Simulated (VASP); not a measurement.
# SiSO in VASP: a series of runs

Aim: see how the results for SiSO move with the level of theory and the settings. Levels: LDA, PBE, PBEsol. Tasks: single point, relaxation of cell and atoms.

Everything below comes from runs of VASP 6.6.1. Logs are shortened: lines on timing, memory, paths and dates and some standing lists are left out, and cuts for length are marked.

## 1. The cell of the first run

The cell holds a slab with vacuum, 3 atoms: a = 2.903 Å, b = 2.903 Å, c = 28.749 Å, α = 90.00°, β = 90.00°, γ = 120.00°.

## 2. Single point, LDA

The input, INCAR:

```
PREC = Accurate
ENCUT = 1000
EDIFF = 1E-6
ISMEAR = -1
SIGMA = 0.02
LREAL = F
LASPH = T
NELM = 120
ALGO = Normal
ISIF = 2
LWAVE = F
LCHARG = F
LDIPOL = T
IDIPOL = 3
DIPOL = 0.5 0.5 0.313
NBANDS = 15
GGA_COMPAT = F
NELMDL = -8
```

The input, KPOINTS:

```
Automatic mesh
0
Gamma
  12 12 1
```

The input, POSCAR:

```
SiSO
1.0
    2.9029465593      0.0000000000      0.0000000000
   -1.4514732796      2.5140254662      0.0000000000
    0.0000000000      0.0000000000     28.7492293624
Si O S
1 1 1
Direct
    0.3333333333      0.6666666667      0.3187857182
    0.6666666667      0.3333333333      0.3535721247
    0.6666666667      0.3333333333      0.2667977657
```

Potentials or basis: VASP PAW LDA potentials, release 64 (Si, O_h, S).

On the command line:

```bash
> cat potpaw_LDA.64/Si/POTCAR potpaw_LDA.64/O_h/POTCAR potpaw_LDA.64/S/POTCAR > POTCAR
> mpirun -np 1 vasp_std > vasp.out
```

OUTCAR:

```text
PREC = Accurate
   ENCUT = 1000
   EDIFF = 1E-6
   ISMEAR = -1
   LREAL = F
   LASPH = T
   NELM = 120
   ISIF = 2
   NELMDL = -8

 ion  position               nearest neighbor table
   1  0.333  0.667  0.319-   2 1.95   2 1.95   2 1.95   3 2.25   3 2.25   3 2.25
   2  0.667  0.333  0.354-   1 1.95   1 1.95   1 1.95
   3  0.667  0.333  0.267-   1 2.25   1 2.25   1 2.25

  LATTYP: Found a hexagonal cell.
 ALAT       =     2.9029465593
 C/A-ratio  =     9.9034649020

  Lattice vectors:

 A1 = (   2.9029465593,   0.0000000000,   0.0000000000)
 A2 = (  -1.4514732796,   2.5140254662,   0.0000000000)
 A3 = (   0.0000000000,   0.0000000000,  28.7492293624)

Analysis of symmetry for initial positions (statically):
=====================================================================
 Subroutine PRICEL returns:
 Original cell was already a primitive cell.

 Routine SETGRP: Setting up the symmetry group for a
 hexagonal supercell.

 Subroutine GETGRP returns: Found  6 space group operations
 (whereof  6 operations were pure point group operations)
 out of a pool of 24 trial point group operations.

The static configuration has the point symmetry C_3v.

Analysis of symmetry for dynamics (positions and initial velocities):
=====================================================================
 Subroutine PRICEL returns:
 Original cell was already a primitive cell.

 Routine SETGRP: Setting up the symmetry group for a
 hexagonal supercell.

 Subroutine GETGRP returns: Found  6 space group operations
 (whereof  6 operations were pure point group operations)
 out of a pool of 24 trial point group operations.

The dynamic configuration has the point symmetry C_3v.

 Subroutine INISYM returns: Found  6 space group operations
 (whereof  6 operations are pure point group operations),
 and found     1 'primitive' translations

----------------------------------------------------------------------------------------

                                     Primitive cell

  volume of cell :     209.8142

  direct lattice vectors                    reciprocal lattice vectors
     2.902946559  0.000000000  0.000000000     0.344477578  0.198884222  0.000000000
    -1.451473280  2.514025466  0.000000000     0.000000000  0.397768445  0.000000000
     0.000000000  0.000000000 28.749229362     0.000000000  0.000000000  0.034783541

  length of vectors
     2.902946559  2.902946559 28.749229362     0.397768445  0.397768445  0.034783541

  position of ions in fractional coordinates (direct lattice)
     0.333333333  0.666666667  0.318785718
     0.666666667  0.333333333  0.353572125
     0.666666667  0.333333333  0.266797766

  ion indices of the primitive-cell ions
   primitive index   ion index
                 1           1
                 2           2
                 3           3

----------------------------------------------------------------------------------------

 KPOINTS: Automatic mesh

Automatic generation of k-mesh.
 Grid dimensions read from file:
 generate k-points for:   12   12    1

 Generating k-lattice:

  Cartesian coordinates                     Fractional coordinates (reciprocal lattice)
     0.028706465  0.016573685  0.000000000     0.083333333  0.000000000  0.000000000
     0.000000000  0.033147370  0.000000000     0.000000000  0.083333333  0.000000000
     0.000000000  0.000000000  0.034783541     0.000000000  0.000000000  1.000000000

  Length of vectors
     0.033147370  0.033147370  0.034783541

  Shift w.r.t. Gamma in fractional coordinates (k-lattice)
     0.000000000  0.000000000  0.000000000

 Subroutine IBZKPT returns following result:
 ===========================================

 Found     19 irreducible k-points:

 Following reciprocal coordinates:
            Coordinates               Weight
  0.000000  0.000000  0.000000      1.000000
  0.083333  0.000000  0.000000      6.000000
  0.166667 -0.000000  0.000000      6.000000
  0.250000  0.000000  0.000000      6.000000
  0.333333  0.000000  0.000000      6.000000
  0.416667  0.000000  0.000000      6.000000
[... 11 lines left out ...]
  0.333333  0.250000  0.000000     12.000000
  0.333333  0.333333  0.000000      2.000000
   k-points           NKPTS =     19   k-points in BZ     NKDIM =     19   number of bands    NBANDS=     15
   number of dos      NEDOS =    301   number of ions     NIONS =      3
   total plane-waves  NPLWV = 270000
   dimension x,y,z NGX =    30 NGY =   30 NGZ =  300
   dimension x,y,z NGXF=    60 NGYF=   60 NGZF=  600
   ions per type =               1   1   1
   NGX,Y,Z   is equivalent  to a cutoff of  17.18, 17.18, 17.35 a.u.
   NGXF,Y,Z  is equivalent  to a cutoff of  34.36, 34.36, 34.70 a.u.
 SYSTEM =  unknown system
   PREC   = accura    normal or accurate (medium, high low for compatibility)
   ISTART =      0    job   : 0-new  1-cont  2-samecut
   ICHARG =      2    charge: 1-file 2-atom 10-const
   ISPIN  =      1    spin polarized calculation?
   LNONCOLLINEAR =      F non collinear calculations
   LSORBIT =      F    spin-orbit coupling
   LASPH  =      T    aspherical Exc in radial PAW
   ENCUT  = 1000.0 eV  73.50 Ry    8.57 a.u.   7.49  7.49 74.13*2*pi/ulx,y,z
   NELM   =    120;   NELMIN=  2; NELMDL= -8     # of ELM steps
   EDIFF  = 0.1E-05   stopping-criterion for ELM
   LREAL  =      F    real-space projection
   EDIFFG = 0.1E-04   stopping-criterion for IOM
   NSW    =      0    number of steps for IOM
   IBRION =     -1    ionic relax: 0-MD 1-quasi-New 2-CG
   NFREE  =      0    steps in history (QN), initial steepest desc. (CG)
   ISIF   =      2    stress and relaxation
   ISYM   =      2    0-nonsym 1-usesym 2-fastsym
   POTIM  = 0.5000    time-step for ionic-motion
   TEBEG  =    0.0;   TEEND  =   0.0 temperature during run
   PSTRESS=    0.0 pullay stress
   NELECT =      16.0000    total number of electrons
   NUPDOWN=      -1.0000    fix difference up-down
   EMIN   =  10.00;   EMAX   =-10.00  energy-range for DOS
   EFERMI =   0.00;   METHOD = LEGACY
   ISMEAR =    -1;   SIGMA  =   0.02  broadening in eV -4-tet -1-fermi 0-gaus
   EFERMI_NEDOS =   21; number of points for ismear=-14 and -15
   IALGO  =     38    algorithm
   IMIX   =      4    mixing-type and parameters
     AMIX     =   0.40;   BMIX     =  1.00
     AMIX_MAG =   1.60;   BMIX_MAG =  1.00
  volume/ion in A,a.u.               =      69.94       471.97
  Fermi-wavevector in a.u.,A,eV,Ry     =   0.694230  1.311904  6.557394  0.481955
  Thomas-Fermi vector in A             =   1.776665
   LORBIT       =      0    0 simple, 1 ext, 2 COOP (PROOUT), +10 PAW based schemes
   GGA     = CA    functional components
   LHFCALC =     F    Hartree Fock is set to
   AEXX    =    0.0000 exact exchange contribution
   IVDW    =     0    specifies the selected vdW correction
   LEPSILON=     F    determine dielectric tensor
   LRPA    =     F    only Hartree local field effects (RPA)
 non-spin polarized calculation
  energy-cutoff  :     1000.00
  volume of cell :      209.81
 maximum number of plane-waves:     15169
 NGX is ok and might be reduce to    30
   NGX = 15   NGY = 15   NGZ =149

 dipolmoment           0.000000      0.000000     -0.000009 electrons x Angstroem

 number of electron      16.0000000 magnetization

 dipolmoment           0.000000      0.000000      0.037133 electrons x Angstroem

 Free energy of the ion-electron system (eV)
  ---------------------------------------------------
  ext. energy  EPLUGINS =         0.00000000
  ---------------------------------------------------
  free energy    TOTEN  =       -18.46624769 eV

  energy without entropy =      -18.46579690  energy(sigma->0) =      -18.46602230

 E-fermi :  -2.4512     XC(G=0):  -2.3785

 val. band max:       -2.7062589394   @ k =   0.0833   0.0000   0.0000
 cond. band min:      -2.4497043168   @ k =   0.0000   0.0000   0.0000
 fundamental gap:      0.2565546226
 Fermi energy:        -2.4511931928

 k-point     1 :       0.0000    0.0000    0.0000
  band No.  band energies     occupation
      1     -24.5449      2.00000
      2     -19.4140      2.00000
      3     -11.4721      2.00000
      4      -7.8190      2.00000
      5      -7.8190      2.00000
      6      -6.6398      2.00000
      7      -2.8443      2.00000
      8      -2.4497      0.96280
      9      -2.4497      0.96279
     10       1.3204      0.00000
     11       2.1987      0.00000
     12       2.5540      0.00000
     13       2.5740      0.00000
     14       2.5740      0.00000
     15       2.8711      0.00000

 k-point     2 :       0.0833    0.0000    0.0000
  band No.  band energies     occupation
      1     -24.4646      2.00000
      2     -19.2918      2.00000
      3     -11.3946      2.00000
      4      -8.3113      2.00000
      5      -7.9054      2.00000
      6      -6.5655      2.00000
      7      -3.3859      2.00000
      8      -2.7063      1.99999
      9      -2.3467      0.01070
     10       1.4759      0.00000
     11       2.0869      0.00000
     12       2.3665      0.00000
     13       2.7133      0.00000
     14       2.9115      0.00000
     15       3.0365      0.00000
[... 275 lines left out ...]
      3     -13.2145      2.00000
      4     -11.2653      2.00000
      5      -9.9243      2.00000
      6      -8.8132      2.00000
      7      -8.0013      2.00000
      8      -4.6938      2.00000
      9      -1.5142      0.00000
     10      -0.3720      0.00000
     11       3.4107      0.00000
     12       4.6214      0.00000
     13       6.2207      0.00000
     14       6.8857      0.00000
     15       7.3223      0.00000

 k-point    19 :       0.3333    0.3333    0.0000
  band No.  band energies     occupation
      1     -22.9085      2.00000
      2     -15.6202      2.00000
      3     -13.0467      2.00000
      4     -11.8653      2.00000
      5      -9.7794      2.00000
      6      -8.7207      2.00000
      7      -8.5812      2.00000
      8      -4.5804      2.00000
      9      -1.0838      0.00000
     10      -1.0426      0.00000
     11       3.8041      0.00000
     12       5.4031      0.00000
     13       5.6687      0.00000
     14       7.5757      0.00000
     15       8.3025      0.00000

------------------------ aborting loop because EDIFF is reached ----------------------------------------

 vacuum level on the upper side and lower side of the slab       (xc-potential included)         0.446        -0.462

  FORCE on cell =-STRESS in cart. coord.  units (eV):
  Direction    XX          YY          ZZ          XY          YZ          ZX
  --------------------------------------------------------------------------------------
  -------------------------------------------------------------------------------------
  Total        0.0535063      0.0535063      0.0079014      0.0000000      0.0000000     -0.0000000
  in kB        0.4085831      0.4085831      0.0603365      0.0000000      0.0000000     -0.0000000
  external PRESSURE =       0.2925009 kB  Pullay stress =       0.0000000 kB

 VOLUME and BASIS-vectors are now :
 -----------------------------------------------------------------------------
  energy-cutoff  :     1000.00
  volume of cell :      209.81
      direct lattice vectors                 reciprocal lattice vectors
     2.902946559  0.000000000  0.000000000     0.344477578  0.198884222  0.000000000
    -1.451473280  2.514025466  0.000000000     0.000000000  0.397768445  0.000000000
     0.000000000  0.000000000 28.749229362     0.000000000  0.000000000  0.034783541

 POSITION                                       TOTAL-FORCE (eV/Angst)
 -----------------------------------------------------------------------------------
     -0.00000      1.67602      9.16484         0.000000      0.000000     -0.072966
      1.45147      0.83801     10.16493        -0.000000      0.000000      0.048041
      1.45147      0.83801      7.67023        -0.000000      0.000000      0.024925
 -----------------------------------------------------------------------------------
    total drift:                               -0.000000      0.000000     -0.000466

  FREE ENERGIE OF THE ION-ELECTRON SYSTEM (eV)
  ---------------------------------------------------
  free  energy   TOTEN  =       -18.4662476896 eV

  energy  without entropy=      -18.4657969028  energy(sigma->0) =      -18.46602230

 vacuum level on the upper side and lower side of the slab         2.915         1.994
```

Wall time 8.3 min (1 thread of Intel Xeon Platinum 8259CL at 2.50GHz (Skylake/Cascade Lake), shared host); peak memory 0.54 GiB.

Results:

- Free energy: -18.4662 eV
- Largest force: 0.073 eV/Å
- Band gap on the k mesh: zero (filled and empty bands touch)

Forces on the atoms (eV/Å):
```
Si   0.000  0.000 -0.073
O    0.000  0.000  0.048
S    0.000  0.000  0.025
```

Levels at points of the mesh, in eV from the Fermi level:
```tsv
k point	band 4	band 5	band 6	band 7	band 8	band 9	band 10	band 11	band 12	band 13
(0.00, 0.00, 0.00)	-5.37	-5.37	-4.19	-0.39	0.00	0.00	3.77	4.65	5.01	5.03
(0.50, 0.00, 0.00)	-8.16	-6.64	-6.49	-2.57	-2.32	0.13	0.67	4.52	6.38	7.44
```

## 3. Relaxation of cell and atoms, PBE

This run uses another cell than the first one.

The input, INCAR:

```
PREC = Accurate
ENCUT = 700
EDIFF = 1E-7
ISMEAR = -1
SIGMA = 0.02
LREAL = False
LASPH = True
NELM = 120
ALGO = Normal
ISIF = 3
LWAVE = False
LCHARG = False
LDIPOL = True
IDIPOL = 3
DIPOL = 0.5 0.5 0.500
GGA = PE
IBRION = 2
NSW = 80
EDIFFG = -0.005
GGA_COMPAT = False
NELMIN = 4
NELMDL = -8
LATTICE_CONSTRAINTS = .TRUE. .TRUE. .FALSE.
```

The input, KPOINTS:

```
regular mesh
0
Gamma
  12 12 1
```

The input, POSCAR:

```
SiSO
1.0
    2.5344843900      0.0000000000      0.0000000000
   -1.2672421950      2.1949278672      0.0000000000
    0.0000000000      0.0000000000     18.0000000000
Si O S
1 1 1
Direct
    0.3333333333      0.6666666667      0.5000000000
    0.6666666667      0.3333333333      0.5687392967
    0.6666666667      0.3333333333      0.4312607033
```

Potentials or basis: VASP PAW PBE potentials, release 64 (Si, O, S).

On the command line:

```bash
> cat potpaw_PBE.64/Si/POTCAR potpaw_PBE.64/O/POTCAR potpaw_PBE.64/S/POTCAR > POTCAR
> mpirun -np 1 vasp_std > vasp.out
```

It took 11 min on 1 thread of Intel Xeon Platinum 8375C at 2.90GHz (Ice Lake), shared host; peak memory 0.32 GiB.

Results (log left out):

- Free energy: -16.3339 eV
- Relaxed cell: a = 2.954 Å, b = 2.954 Å, c = 18.000 Å, α = 90.00°, β = 90.00°, γ = 120.00°
- Space group after relaxing (to 0.1 Å): P3m1 (No. 156)
- Energy gained by relaxing: 1528.4 meV/atom
- Ionic steps: 16
- Largest force after relaxing: 0.003 eV/Å
- Band gap on the k mesh: zero (filled and empty bands touch)

Forces in eV/Å, atoms in the order of the input:
```
Si   0.000  0.000  0.001
O    0.000  0.000 -0.003
S    0.000  0.000  0.002
```

Step by step:
```
step  energy change (eV)  largest force (eV/Å)  pressure (GPa)  volume (Å³)
   1              0.0000               15.3566           29.40       100.13
   2             -1.5393                1.3319           -3.64       186.38
   3             -2.1821                1.8631           -3.17       172.56
   4             -2.7086                2.4780           -2.76       161.83
   5             -4.2820                2.3076            0.42       129.14
   6             -3.8218                2.6887            8.87       114.18
   7             -4.3334                1.6747            1.42       126.29
   8             -4.3405                1.4092            1.91       125.07
   9             -4.4897                1.0931           -0.67       132.38
  10             -4.4900                1.1324           -0.73       132.62
  11             -4.5696                0.6833           -0.82       136.96
  12             -4.5712                0.6518           -0.83       137.44
  13             -4.5843                0.1901            0.11       135.80
  14             -4.5850                0.0952           -0.08       136.10
  15             -4.5851                0.0599            0.03       135.97
  16             -4.5852                0.0031           -0.01       136.02
```

Final structure:
```
CELL_PARAMETERS angstrom
2.95390 0.00000 0.00000
-1.47695 2.55815 0.00000
0.00000 0.00000 18.00000
ATOMIC_POSITIONS crystal
Si 0.33333 0.66667 0.50876
O 0.66667 0.33333 0.56585
S 0.66667 0.33333 0.42539
```

Levels at points of the mesh, in eV from the Fermi level:
```
           k point  band 6  band 7  band 8  band 9  band 10  band 11
(0.00, 0.00, 0.00)   -3.66   -0.22    0.00    0.00     3.93     5.12
(0.50, 0.00, 0.00)   -5.81   -2.23   -2.14    0.47     1.02     4.72
```

Caveat: the volume moved by over 15 % at a fixed basis, so the end points are rough; the relaxation moved the vacuum too, so the length across it says nothing of the material.

(Part 1 of 2 ends here.)

The gap in the log of VASP goes by the Fermi energy; the results here count the filled bands.